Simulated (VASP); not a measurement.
Crystal: Zn4O.

```
Zn O
1.0
     3.00083    0.00000    0.00000
    -1.50042    2.59880    0.00000
     0.00000    0.00000    8.68382
Zn O
4 1
Direct
  0.66667 0.33333 0.84889
  0.33333 0.66667 0.15111
  0.33333 0.66667 0.61456
  0.66667 0.33333 0.38544
  0.00000 0.00000 0.00000
```

| Item | Value |
| --- | --- |
| Program | VASP 6.6.1 |
| Task | relaxation of cell and atoms |
| Functional | PBE |
| Potentials or basis | VASP PAW PBE potentials, release 64 (Zn, O) |
| Cutoff | 600 eV |
| k mesh | 12 × 12 × 4 |
| Occupations | gaussian, width 0.1 eV |
| Spin | no spin polarisation |

At the start: pressure 0.5 GPa; volume 13.54 Å³/atom.

Task: Where does the relaxation end?

Result: Over 8 steps the energy falls by 3.4 meV/atom and the volume is 13.55 Å³/atom (+0.1 %); space group P-3m1 (No. 164, to 0.1 Å) before and after.

Step by step:
```
step  energy change (eV)  largest force (eV/Å)  pressure (GPa)  volume (Å³)
   1              0.0000                0.1642            0.54        67.72
   2             -0.0126                0.0786           -0.48        68.16
   3             -0.0140                0.1115           -0.86        68.37
   4             -0.0169                0.0139            0.05        67.72
   5             -0.0169                0.0149            0.02        67.74
   6             -0.0169                0.0159            0.00        67.75
   7             -0.0170                0.0108            0.02        67.76
   8             -0.0170                0.0075            0.01        67.77
```

Final structure:
```
Zn O
1.0
     2.97502    0.00000    0.00000
    -1.48751    2.57645    0.00000
     0.00000    0.00000    8.84169
Zn O
4 1
Direct
  0.66667 0.33333 0.84971
  0.33333 0.66667 0.15029
  0.33333 0.66667 0.61655
  0.66667 0.33333 0.38345
  0.00000 0.00000 0.00000
```

The PBE cell relaxation behind this (5 atoms in its input) took 9.5 min of wall time on one MPI rank of AMD EPYC 7R13 (Zen 3). The command was `mpirun -np 1 vasp_std > vasp.out`. The host was shared with other jobs.
